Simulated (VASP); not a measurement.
# Ru (Im-3m) in VASP: notebook

Runs on Ru. Level: r2SCAN. Tasks: single point.

All numbers are computed with VASP 6.6.1; they aren't measurements. Logs are shortened: lines on timing, memory, paths and dates and some standing lists are left out, and cuts for length are marked.

## (1) The cell of the first run

Symmetry: Im-3m, No. 229, cubic system. Conventional cell: a = 3.072 Å, b = 3.072 Å, c = 3.072 Å, α = 90.00°, β = 90.00°, γ = 90.00°. Within 3.5 Å of Ru (site symmetry m-3m) lie 14 Ru at 2.66 to 3.07 Å.

This isn't the form of Ru at room conditions, which is hcp.

## (2) Single point, r2SCAN (14.50 Å³/atom)

File POSCAR:

```
Ru
1.0
   -1.5362047202      1.5362047202      1.5362047202
    1.5362047202     -1.5362047202      1.5362047202
    1.5362047202      1.5362047202     -1.5362047202
Ru
1
Direct
    0.0000000000      0.0000000000      0.0000000000
```

File INCAR.step1:

```
SYSTEM = Ru
PREC = Accurate
ENCUT = 620
ISMEAR = -1
SIGMA = 0.1
LREAL = .FALSE.
LASPH = .TRUE.
NELM = 120
NBANDS = 14
GGA = PE
ALGO = Normal
EDIFF = 1E-5
LWAVE = .TRUE.
LCHARG = .FALSE.
GGA_COMPAT = .FALSE.
```

File INCAR.step2:

```
SYSTEM = Ru
PREC = Accurate
ENCUT = 620
EDIFF = 1E-6
ISMEAR = -1
SIGMA = 0.1
LREAL = .FALSE.
LASPH = .TRUE.
NELM = 120
ALGO = Normal
ISIF = 2
LWAVE = .FALSE.
LCHARG = .FALSE.
METAGGA = R2SCAN
LMIXTAU = .TRUE.
NBANDS = 14
ISTART = 1
GGA_COMPAT = .FALSE.
```

File KPOINTS:

```
Automatic mesh
0
G
  16 16 16
  0 0 0
```

Potentials or basis: VASP PAW PBE potentials, release 64 (Ru_sv).

Started as:

```sh
$ cat potpaw_PBE.64/Ru_sv/POTCAR > POTCAR
$ cp INCAR.step1 INCAR
$ mpirun -np 1 vasp_std > vasp.out
$ cp INCAR.step2 INCAR
$ mpirun -np 1 vasp_std > vasp.out
```

OUTCAR:

```text
SYSTEM = Ru
   PREC = Accurate
   ENCUT = 620
   EDIFF = 1E-6
   ISMEAR = -1
   LREAL = .FALSE.
   LASPH = .TRUE.
   NELM = 120
   ISIF = 2
   METAGGA = R2SCAN
   ISTART = 1

 ion  position               nearest neighbor table
   1  0.000  0.000  0.000-

  LATTYP: Found a body centered cubic cell.
 ALAT       =     3.0724094404

  Lattice vectors:

 A1 = (  -1.5362047202,   1.5362047202,   1.5362047202)
 A2 = (   1.5362047202,  -1.5362047202,   1.5362047202)
 A3 = (   1.5362047202,   1.5362047202,  -1.5362047202)

Analysis of symmetry for initial positions (statically):
=====================================================================
 Subroutine PRICEL returns:
 Original cell was already a primitive cell.

 Routine SETGRP: Setting up the symmetry group for a
 body centered cubic supercell.

 Subroutine GETGRP returns: Found 48 space group operations
 (whereof 48 operations were pure point group operations)
 out of a pool of 48 trial point group operations.

The static configuration has the point symmetry O_h .

Analysis of symmetry for dynamics (positions and initial velocities):
=====================================================================
 Subroutine PRICEL returns:
 Original cell was already a primitive cell.

 Routine SETGRP: Setting up the symmetry group for a
 body centered cubic supercell.

 Subroutine GETGRP returns: Found 48 space group operations
 (whereof 48 operations were pure point group operations)
 out of a pool of 48 trial point group operations.

The dynamic configuration has the point symmetry O_h .

 Subroutine INISYM returns: Found 48 space group operations
 (whereof 48 operations are pure point group operations),
 and found     1 'primitive' translations

----------------------------------------------------------------------------------------

                                     Primitive cell

  volume of cell :      14.5013

  direct lattice vectors                    reciprocal lattice vectors
    -1.536204720  1.536204720  1.536204720     0.000000000  0.325477453  0.325477453
     1.536204720 -1.536204720  1.536204720     0.325477453  0.000000000  0.325477453
     1.536204720  1.536204720 -1.536204720     0.325477453  0.325477453  0.000000000

  length of vectors
     2.660784626  2.660784626  2.660784626     0.460294629  0.460294629  0.460294629

  position of ions in fractional coordinates (direct lattice)
     0.000000000  0.000000000  0.000000000

  ion indices of the primitive-cell ions
   primitive index   ion index
[... 82 lines left out ...]
   TEBEG  =    0.0;   TEEND  =   0.0 temperature during run
   PSTRESS=    0.0 pullay stress
   NELECT =      16.0000    total number of electrons
   NUPDOWN=      -1.0000    fix difference up-down
   EMIN   =  10.00;   EMAX   =-10.00  energy-range for DOS
   EFERMI =   0.00;   METHOD = LEGACY
   ISMEAR =    -1;   SIGMA  =   0.10  broadening in eV -4-tet -1-fermi 0-gaus
   EFERMI_NEDOS =   21; number of points for ismear=-14 and -15
   IALGO  =     38    algorithm
   IMIX   =      4    mixing-type and parameters
     AMIX     =   0.40;   BMIX     =  1.00
     AMIX_MAG =   1.60;   BMIX_MAG =  1.00
  volume/ion in A,a.u.               =      14.50        97.86
  Fermi-wavevector in a.u.,A,eV,Ry     =   1.691657  3.196769 38.935855  2.861705
  Thomas-Fermi vector in A             =   2.773385
   LORBIT       =      0    0 simple, 1 ext, 2 COOP (PROOUT), +10 PAW based schemes
   METAGGA = R2SCAN    functional components
   LHFCALC =     F    Hartree Fock is set to
   AEXX    =    0.0000 exact exchange contribution
   IVDW    =     0    specifies the selected vdW correction
   LEPSILON=     F    determine dielectric tensor
   LRPA    =     F    only Hartree local field effects (RPA)
 non-spin polarized calculation
  energy-cutoff  :      620.00
  volume of cell :       14.50
 maximum number of plane-waves:       532
 NGX is ok and might be reduce to    24

 number of electron      16.0000003 magnetization

 Free energy of the ion-electron system (eV)
  ---------------------------------------------------
  ext. energy  EPLUGINS =         0.00000000
  ---------------------------------------------------
  free energy    TOTEN  =       -24.82447768 eV

  energy without entropy =      -24.75885286  energy(sigma->0) =      -24.79166527

 E-fermi :  13.9079     XC(G=0): -15.0518

 val. band max:       13.9066302981   @ k =   0.1875   0.0000   0.0000
 cond. band min:      13.9139051863   @ k =   0.3750   0.1250   0.0625
 fundamental gap:      0.0072748882
 Fermi energy:        13.9078935739

 k-point     1 :       0.0000    0.0000    0.0000
  band No.  band energies     occupation
      1     -61.3490      2.00000
      2     -30.0148      2.00000
      3     -30.0148      2.00000
      4     -30.0148      2.00000
      5       5.7865      2.00000
      6      11.0959      2.00000
      7      11.0959      2.00000
      8      11.0959      2.00000
      9      13.8422      1.31707
     10      13.8422      1.31707
     11      31.6910      0.00000
     12      31.6910      0.00000
     13      31.6910      0.00000
     14      42.5591      0.00000
[... 377 lines left out ...]
      1     -61.2046      2.00000
      2     -30.7459      2.00000
      3     -30.3184      2.00000
      4     -30.0940      2.00000
      5       8.8018      2.00000
      6       9.8811      2.00000
      7      11.0044      2.00000
      8      13.3463      1.99275
      9      14.4039      0.01392
     10      16.7445      0.00000
     11      27.4549      0.00000
     12      28.8328      0.00000
     13      32.8044      0.00000
     14      36.1491      0.00000

 [... further k-points ...]

------------------------ aborting loop because EDIFF is reached ----------------------------------------

  FORCE on cell =-STRESS in cart. coord.  units (eV):
  Direction    XX          YY          ZZ          XY          YZ          ZX
  --------------------------------------------------------------------------------------
  -------------------------------------------------------------------------------------
  Total       -0.9585142     -0.9585142     -0.9585142      0.0000000      0.0000000     -0.0000000
  in kB     -105.9014364   -105.9014364   -105.9014364      0.0000000      0.0000000     -0.0000000
  external PRESSURE =    -105.9014364 kB  Pullay stress =       0.0000000 kB

 VOLUME and BASIS-vectors are now :
 -----------------------------------------------------------------------------
  energy-cutoff  :      620.00
  volume of cell :       14.50
      direct lattice vectors                 reciprocal lattice vectors
    -1.536204720  1.536204720  1.536204720     0.000000000  0.325477453  0.325477453
     1.536204720 -1.536204720  1.536204720     0.325477453  0.000000000  0.325477453
     1.536204720  1.536204720 -1.536204720     0.325477453  0.325477453  0.000000000

 POSITION                                       TOTAL-FORCE (eV/Angst)
 -----------------------------------------------------------------------------------
      0.00000      0.00000      0.00000         0.000000     -0.000000     -0.000000
 -----------------------------------------------------------------------------------
    total drift:                               -0.000000      0.000000      0.000000

  FREE ENERGIE OF THE ION-ELECTRON SYSTEM (eV)
  ---------------------------------------------------
  free  energy   TOTEN  =       -24.8244776796 eV

  energy  without entropy=      -24.7588528559  energy(sigma->0) =      -24.79166527
```

OUTCAR.step1:

```text
SYSTEM = Ru
   PREC = Accurate
   ENCUT = 620
   ISMEAR = -1
   LREAL = .FALSE.
   LASPH = .TRUE.
[... 625 lines left out ...]
 -----------------------------------------------------------------------------------
      0.00000      0.00000      0.00000        -0.000000     -0.000000      0.000000
 -----------------------------------------------------------------------------------
    total drift:                               -0.000000     -0.000000      0.000000

  FREE ENERGIE OF THE ION-ELECTRON SYSTEM (eV)
  ---------------------------------------------------
  free  energy   TOTEN  =        -8.6806978115 eV

  energy  without entropy=       -8.6110474679  energy(sigma->0) =       -8.64587264
```

It took 3.4 min on 1 thread of AMD EPYC 7R43 (Zen 3), shared host; peak memory 0.13 GiB.

What came out:

| Property | Result |
| --- | --- |
| Free energy | -24.8245 eV |
| Pressure | -10.6 GPa |
| Band gap on the k mesh | zero (bands 8 and 9 overlap by 3.35 eV) |

Caveat: the cell stands under tension; the PAW data sets were made with another functional, which shifts forces and pressure a little.

## (3) Single point, r2SCAN, collinear spin, ferromagnetic start (15.55 Å³/atom)

This run uses another cell than the first one, of 15.55 Å³/atom.

File POSCAR:

```
Ru
1.0
   -1.5724571100      1.5724571100      1.5724571100
    1.5724571100     -1.5724571100      1.5724571100
    1.5724571100      1.5724571100     -1.5724571100
Ru
1
Direct
    0.0000000000      0.0000000000      0.0000000000
```

File INCAR.step1:

```
PREC     = Accurate       # precision mode
ENCUT    = 520            # plane-wave cutoff, eV
ISMEAR   = -1             # smearing method
SIGMA    = 0.05           # smearing width, eV
LREAL    = False          # projectors in reciprocal space
LASPH    = True           # aspherical terms in the spheres
NELM     = 150            # most SCF steps
ISPIN    = 2              # spin polarisation
MAGMOM   = 1.333          # initial moments
LMAXMIX  = 4              # l up to which the mixer works
NBANDS   = 17             # bands
GGA      = PE             # functional
ALGO     = Normal         # electronic algorithm
EDIFF    = 1E-4           # SCF threshold, eV
LWAVE    = True           # write WAVECAR
LCHARG   = False          # write CHGCAR
```

File INCAR.step2:

```
PREC     = Accurate       # precision mode
ENCUT    = 520            # plane-wave cutoff, eV
EDIFF    = 1E-6           # SCF threshold, eV
ISMEAR   = -1             # smearing method
SIGMA    = 0.05           # smearing width, eV
LREAL    = False          # projectors in reciprocal space
LASPH    = True           # aspherical terms in the spheres
NELM     = 150            # most SCF steps
ALGO     = Normal         # electronic algorithm
ISIF     = 2              # what is computed and relaxed
LWAVE    = False          # write WAVECAR
LCHARG   = False          # write CHGCAR
ISPIN    = 2              # spin polarisation
MAGMOM   = 1.333          # initial moments
LORBIT   = 11             # projections on sites
LMAXMIX  = 4              # l up to which the mixer works
METAGGA  = R2SCAN         # meta-GGA
LMIXTAU  = True         
NBANDS   = 17             # bands
ISTART   = 1
```

File KPOINTS:

```
regular mesh
0
Gamma
  24 24 24
```

Potentials or basis: VASP PAW PBE potentials, release 64 (Ru_pv).

Started as:

```sh
$ cat potpaw_PBE.64/Ru_pv/POTCAR > POTCAR
$ cp INCAR.step1 INCAR
$ mpirun -np 1 vasp_std > vasp.out
$ cp INCAR.step2 INCAR
$ mpirun -np 1 vasp_std > vasp.out
```

Run time: 7.6 min. Hardware: 1 thread of Intel Xeon Platinum 8259CL at 2.50GHz (Skylake/Cascade Lake), shared host; peak memory 0.26 GiB.

The run converged. Its results:

- Free energy: -24.8421 eV
- Pressure: -14.3 GPa
- Net moment: 1.52 μB per cell
- Site moments: Ru +1.54 μB
- Valence electrons inside the program's atomic spheres: Ru 12.44

Levels at points of the mesh, in eV from the Fermi level:
Spin up:
| k point | band 6 | band 7 | band 8 | band 9 | band 10 | band 11 |
| --- | --- | --- | --- | --- | --- | --- |
| (0.00, 0.00, 0.00) | -3.01 | -3.01 | -1.10 | -1.10 | 7.46 | 17.76 |
| (0.50, 0.00, 0.00) | -0.98 | -0.75 | 1.22 | 1.50 | 7.45 | 8.95 |
| (0.50, 0.50, 0.50) | 0.98 | 0.98 | 0.98 | 7.45 | 9.11 | 9.11 |
Spin down:
```
           k point  band 3  band 4  band 5  band 6  band 7  band 8  band 9  band 10
(0.00, 0.00, 0.00)  -42.90   -7.81   -1.92   -1.92   -1.92    1.34    1.34    10.30
(0.50, 0.00, 0.00)  -42.90   -5.20   -3.59    1.00    1.06    1.74    2.82     9.98
(0.50, 0.50, 0.50)  -43.45   -4.76   -4.76    2.28    2.28    2.28    9.19     9.19
```

Caveat: the cell stands under tension; the PAW data sets were made with another functional, which shifts forces and pressure a little.

## (4) Single point, r2SCAN, collinear spin, ferromagnetic start (16.13 Å³/atom)

This run uses another cell than the first one, of 16.13 Å³/atom.

File POSCAR:

```
Ru
1.0
   -1.5916353063      1.5916353063      1.5916353063
    1.5916353063     -1.5916353063      1.5916353063
    1.5916353063      1.5916353063     -1.5916353063
Ru
1
Direct
    0.0000000000      0.0000000000      0.0000000000
```

File INCAR.step1:

```
SYSTEM = Ru
PREC = Accurate
ENCUT = 520
ISMEAR = -1
SIGMA = 0.05
LREAL = .False.
LASPH = .True.
NELM = 150
ISPIN = 2
MAGMOM = 1.333
LMAXMIX = 4
NBANDS = 17
GGA = PE
ALGO = Normal
EDIFF = 1E-4
LWAVE = .True.
LCHARG = .False.
```

File INCAR.step2:

```
SYSTEM = Ru
PREC = Accurate
ENCUT = 520
EDIFF = 1E-7
ISMEAR = -1
SIGMA = 0.05
LREAL = .False.
LASPH = .True.
NELM = 150
ALGO = Normal
ISIF = 2
LWAVE = .False.
LCHARG = .True.
ISPIN = 2
MAGMOM = 1.333
LORBIT = 11
LMAXMIX = 4
METAGGA = R2SCAN
LMIXTAU = .True.
LELF = .True.
LVHAR = .True.
NBANDS = 17
ISTART = 1
```

File KPOINTS:

```
Automatic mesh
0
Gamma
  24 24 24
  0 0 0
```

Started as:

```sh
$ cat potpaw_PBE.64/Ru_pv/POTCAR > POTCAR
$ cp INCAR.step1 INCAR
$ mpirun -np 1 vasp_std > vasp.out
$ cp INCAR.step2 INCAR
$ mpirun -np 1 vasp_std > vasp.out
```

It took 9.2 min on 1 thread of Intel Xeon Platinum 8259CL at 2.50GHz (Skylake/Cascade Lake), shared host; peak memory 0.29 GiB.

The run converged. Its results:

```
Free energy                                           : -24.7807 eV
Pressure                                              : -19.8 GPa
Net moment                                            : 1.61 μB per cell
Site moments                                          : Ru +1.63 μB
Valence electrons inside the program's atomic spheres : Ru 12.39
```

Levels at points of the mesh, in eV from the Fermi level:
Spin up:
| k point | band 4 | band 5 | band 6 | band 7 | band 8 | band 9 | band 10 | band 11 | band 12 | band 13 |
| --- | --- | --- | --- | --- | --- | --- | --- | --- | --- | --- |
| (0.00, 0.00, 0.00) | -7.43 | -2.92 | -2.92 | -2.92 | -1.14 | -1.14 | 7.44 | 17.68 | 17.68 | 17.68 |
| (0.50, 0.00, 0.00) | -5.76 | -4.33 | -1.03 | -0.82 | 1.21 | 1.32 | 7.43 | 8.52 | 13.89 | 17.33 |
| (0.50, 0.50, 0.50) | -5.97 | -5.97 | 0.85 | 0.85 | 0.85 | 7.44 | 8.90 | 8.90 | 8.90 | 17.77 |
Spin down:
```
           k point  band 3  band 4  band 5  band 6  band 7  band 8  band 9  band 10
(0.00, 0.00, 0.00)  -42.83   -7.59   -1.75   -1.75   -1.75    1.41    1.41    10.39
(0.50, 0.00, 0.00)  -42.83   -4.91   -3.35    0.99    1.12    1.77    2.74     9.61
(0.50, 0.50, 0.50)  -43.32   -4.42   -4.42    2.24    2.24    2.24    9.00     9.00
```

Caveat: the cell stands under tension; the PAW data sets were made with another functional, which shifts forces and pressure a little.

## (5) The runs side by side

```tsv
potentials or basis	spin	cell	k mesh	cutoff (eV)	smearing	gap on the mesh (eV)	pressure (GPa)	moment (μB)
VASP PAW PBE potentials, release 64 (Ru_sv)	off	a = 2.661 Å, angles 109.5°, 1 atom	16 × 16 × 16	620	fermi-dirac 0.1 eV	none	-10.6	-
VASP PAW PBE potentials, release 64 (Ru_pv)	collinear, ferromagnetic start	a = 2.724 Å, angles 109.5°, 1 atom	24 × 24 × 24	520	fermi-dirac 0.05 eV	none	-14.3	1.52
VASP PAW PBE potentials, release 64 (Ru_pv)	collinear, ferromagnetic start	a = 2.757 Å, angles 109.5°, 1 atom	24 × 24 × 24	520	fermi-dirac 0.05 eV	none	-19.8	1.61
```

Alike in all rows: task single point; level r2SCAN.

Caveats: the cell stands under tension; the PAW data sets were made with another functional, which shifts forces and pressure a little.

Absolute energies hang on the potentials; compare differences alone.
